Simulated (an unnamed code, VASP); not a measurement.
## AlCu3 in VASP and in the unnamed code

The input INCAR:

```
SYSTEM = AlCu3
ALGO = Fast ; EDIFF = 1E-6
ENCUT = 520 ; GGA = PE
ISIF = 2 ; ISMEAR = 0
LASPH = .TRUE. ; LCHARG = .FALSE.
LREAL = .FALSE. ; LWAVE = .FALSE.
NBANDS = 26 ; NELM = 60
PREC = Accurate ; SIGMA = 0.1
```

File KPOINTS:

```
k-points
0
G
  6 4 4
  0 0 0
```

File POSCAR:

```
AlCu3
1.0
    2.6718364800      0.0000000000      0.0000000000
    0.0000000000      3.7785473900      0.0000000000
    0.0000000000      0.0000000000      5.3436729600
Al Cu
1 3
Direct
    0.5000000000      0.5000000000      0.0000000000
    0.0000000000      0.0000000000      0.7500000000
    0.0000000000      0.0000000000      0.2500000000
    0.5000000000      0.5000000000      0.5000000000
```

Input for the unnamed code:

```yaml
crystal:
  lattice:
    - [2.67183648, 0.0, 0.0]
    - [0.0, 3.77854739, 0.0]
    - [0.0, 0.0, 5.34367296]
  atoms:
    - { symbol: Al, position: [0.5, 0.5, 0.0] }
    - { symbol: Cu, position: [0.0, 0.0, 0.75] }
    - { symbol: Cu, position: [0.0, 0.0, 0.25] }
    - { symbol: Cu, position: [0.5, 0.5, 0.5] }
basis:
  ecutwfc: 420
kpoints:
  mp_grid: { grid: [6, 4, 4] }
hamiltonian:
  xc: pbe
scf:
  occupations: { method: gaussian, width: 0.1 }
  lower_state_search: "off"
output:
  forces: true
  stress: true
  eigenvalues: true
```

Alike in both runs: task single point; functional PBE; k mesh 6 × 4 × 4; occupations gaussian, width 0.1 eV; no spin polarisation.

```csv
,VASP,unnamed code
version,VASP 6.6.1,unnamed code
potentials or method,"VASP PAW PBE potentials, release 64 (Al, Cu), cutoff 520 eV","scalar-relativistic, plane waves, PAW"
valence electrons in the cell,36,60
```

The unnamed code gave:

```
gap on the k mesh at the Fermi level (eV)                     : none
pressure (GPa)                                                : -7.3
traceless stress, the component that is largest in VASP (GPa) : 2.64
rms of the force components (eV/Å)                            : 0.046
```

Q: What did VASP give for the same quantities?

A: gap on the k mesh at the Fermi level (eV): none; pressure (GPa): -6.6; traceless stress, the component that is largest in VASP (GPa): 2.55; rms of the force components (eV/Å): 0.045.

Atom by atom the forces differ by 0.000 eV/Å (rms over components). A gap of «none» marks a metal or a gap that the smearing closes. VASP's potentials hold 36 valence electrons a cell and the unnamed code's 60, so a difference there can come from the potentials and not from the codes.

The k mesh is coarse, so the values compare programs but aren't converged.

Run times:

|  | VASP | unnamed code |
| --- | --- | --- |
| wall time | not given | 2.5 s |
| run on | 1 core | 1 thread |
| processor | Intel Xeon Platinum 8559C (Emerald Rapids) | Intel Xeon 6975P-C (Granite Rapids) |
| launch command | `mpirun -np 1 vasp_std > vasp.out` | `dft run input.yaml --threads 1 --pin off --max-ram 2560MiB --backend cpu --events-out ev --progress --plain --runs-dir out` |

Each time is that of a single run on a shared host, so it is rough. A time includes anything else that the run computed. The unnamed code was a development build. These times show the scale of the cost.
